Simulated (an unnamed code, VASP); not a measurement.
## KLiBr2: VASP beside the unnamed code

INCAR

```
SYSTEM = KLiBr2
PREC = Accurate
ENCUT = 520
EDIFF = 1E-6
ISMEAR = -1
SIGMA = 0.02
LREAL = .FALSE.
LASPH = .TRUE.
NELM = 60
ALGO = Normal
ISIF = 2
LWAVE = .FALSE.
LCHARG = .TRUE.
GGA = PE
LELF = .TRUE.
LVHAR = .TRUE.
NBANDS = 21
```

File KPOINTS:

```
regular mesh
0
G
  8 8 8
  0 0 0
```

The input POSCAR:

```
KLiBr2
1.0
    2.1090867967      1.2176818298      7.1981407372
   -2.1090867967      1.2176818298      7.1981407372
    0.0000000000     -2.4353636596      7.1981407372
Li K Br
1 1 2
Direct
    1.0000000000      0.0000000000      0.0000000000
    0.5000000000      0.5000000000      0.5000000000
    0.2643297204      0.2643297204      0.2643297204
    0.7356702796      0.7356702796      0.7356702796
```

Input for the unnamed code:

```yaml
crystal:
  lattice:
    - [2.1090867967, 1.2176818298, 7.1981407372]
    - [-2.1090867967, 1.2176818298, 7.1981407372]
    - [0.0, -2.4353636596, 7.1981407372]
  atoms:
    - { symbol: Li, position: [1.0, 0.0, 0.0] }
    - { symbol: K, position: [0.5, 0.5, 0.5] }
    - { symbol: Br, position: [0.2643297204, 0.2643297204, 0.2643297204] }
    - { symbol: Br, position: [0.7356702796, 0.7356702796, 0.7356702796] }
kpoints:
  mp_grid: { grid: [8, 8, 8] }
  band_path:
    path:
      - [[0.0, 0.0, 0.0], [0.5, 0.5, 0.5], [0.8142552068055, 0.1857447931945, 0.5]]
      - [[0.5, -0.1857447931945, 0.1857447931945], [0.5, -4.473847293795e-17, -8.493281250321e-17], [0.0, 0.0, 0.0], [0.3428723965972, -0.3428723965972, -3.161621057929e-34]]
      - [[0.6571276034028, 5.77930999691e-17, 0.3428723965972], [0.5, 1.070522952219e-16, 0.5], [0.0, 0.0, 0.0]]
    npoints: 10
hamiltonian:
  xc: pbe
scf:
  occupations: { method: fermi_dirac, width: 0.02 }
  n_extra_bands: 5
output:
  forces: true
  stress: true
  eigenvalues: true
```

Alike in both runs: task single point; functional PBE; k mesh 8 × 8 × 8; occupations fermi-dirac, width 0.02 eV; no spin polarisation.

|  | VASP | unnamed code |
| --- | --- | --- |
| version | VASP 6.6.1 | unnamed code |
| potentials or method | VASP PAW PBE potentials, release 64 (Li_sv, K_sv, Br) | plane waves, PAW |
| plane-wave cutoff (eV) | 520 | 420 |
| valence electrons in the cell | 26 | 26 |

```tsv
	VASP	unnamed code	unnamed code less VASP
gap on the k mesh at the Fermi level (eV)	4.42	4.42	-0.002
rms of the force components (eV/Å)	0.022	0.019	-0.0036
```

Atom by atom the forces differ by 0.004 eV/Å (rms over components). The functional is the same, so the differences come from potentials, cutoffs and numerics.

Noted on VASP's run: the cutoff is under 1.25 times that of the potentials, so the pressure is a little rough.

Cost of the runs:

|  | VASP | unnamed code |
| --- | --- | --- |
| wall time | not given | 3 s |
| run on | 1 core | 2 threads |
| processor | Intel Xeon 6975P-C (Granite Rapids) | Intel Xeon 6975P-C (Granite Rapids) |
| launch command | `mpirun -np 1 vasp_std > vasp.out` | `dft run input.yaml --threads 2 --pin off --max-ram 2211MiB --backend cpu --events-out ev --progress --plain --runs-dir out` |

Each run was timed once on a host shared with other jobs, which can slow it. A time includes anything else that the run computed. The unnamed code was a development build. These times show the scale of the cost.
